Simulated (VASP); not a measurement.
Write the native input for VASP 6.6.1 that does the following.

| Quantity | Value |
| --- | --- |
| Task | single point |
| Functional | PBE |
| Potentials or basis | VASP PAW PBE potentials, release 64 (W_sv, C) |
| Cutoff | 600 eV |
| k mesh | 12 × 12 × 11 |
| Occupations | fermi-dirac, width 0.1 eV |
| Spin | no spin polarisation |
| Dipole correction | no |
| Further INCAR settings | ALGO = Normal; EDIFF = 1e-06; NBANDS = 16 |

The structure of WC lies in POSCAR:

```
WC
1.0
    3.0103904262      0.0000000000      0.0000000000
   -1.5051952131      2.6070747541      0.0000000000
    0.0000000000      0.0000000000      2.6441927179
W C
1 1
Direct
    0.0000000000      0.0000000000      0.0000000000
    0.6666666667      0.3333333333      0.5000000000
```

One way to write it, as run:

INCAR

```
SYSTEM = WC
ALGO = Normal
EDIFF = 1E-6
ENCUT = 600
GGA = PE
GGA_COMPAT = .FALSE.
ISIF = 2
ISMEAR = -1
LASPH = .TRUE.
LCHARG = .FALSE.
LREAL = .FALSE.
LWAVE = .FALSE.
NBANDS = 16
NELM = 120
PREC = Accurate
SIGMA = 0.1
```

KPOINTS

```
k-points
0
G
  12 12 11
  0 0 0
```

Potentials or basis: VASP PAW PBE potentials, release 64 (W_sv, C).

Launch:

```bash
$ cat potpaw_PBE.64/W_sv/POTCAR potpaw_PBE.64/C/POTCAR > POTCAR
$ mpirun -np 1 vasp_std > vasp.out
```

It gave:

```yaml
Pressure: 14.8 GPa
Band_gap_on_the_k_mesh: zero (bands 9 and 10 overlap by 1.72 eV)
```

Caveat: the stress differs along the axes, from -12 to 68 GPa; spin-orbit coupling is left out, which moves the levels of the heavy elements.

Run time: 23 s on 1 thread of Intel Xeon 8481C, on a shared host, peak memory 0.18 GiB.
